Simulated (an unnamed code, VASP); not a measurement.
**BP in VASP and in the unnamed code**

```
B P
1.0
     0.00000    2.26900    2.26900
     2.26900    0.00000    2.26900
     2.26900    2.26900    0.00000
B P
1 1
Direct
  0.00000 0.00000 0.00000
  0.25000 0.25000 0.25000
```

Alike in both runs: functional PBE; k mesh 10 × 10 × 10; occupations fermi-dirac, width 0.02 eV; no spin polarisation.

The unnamed code relaxed the structure, and its values are those at the end. VASP's run is a single point on that final structure, the one shown.

|  | VASP | unnamed code |
| --- | --- | --- |
| version | VASP 6.6.1 | unnamed code |
| potentials or method | VASP PAW PBE potentials, release 64 (B, P) | plane-wave PAW, scalar-relativistic |
| plane-wave cutoff (eV) | 500 | 420 |
| valence electrons in the cell | 8 | 8 |

```tsv
	VASP	unnamed code	unnamed code less VASP
gap on the k mesh at the Fermi level (eV)	1.24	1.24	+0.004
pressure (GPa)	0.9	1.1	+0.23
```

With one functional, cell and mesh, what is left measures potentials, basis and numerics. The unnamed code's warnings: stress scf threshold loose.

How long it took:

|  | VASP | unnamed code |
| --- | --- | --- |
| wall time | not given | 1.9 s |
| run on | 1 core | 1 thread |
| processor | Intel Xeon 8259CL | Intel Xeon Platinum 8259CL (Skylake/Cascade Lake) |
| launch command | `mpirun -np 1 vasp_std > vasp.out` | `dft run input.yaml --threads 1 --pin off --max-ram 3072MiB --backend cpu --events-out ev --progress --plain --runs-dir out` |

Each run was timed once on a host shared with other jobs, which can slow it. The unnamed code's time covers its whole relaxation. The unnamed code was a development build. These times show the scale of the cost.
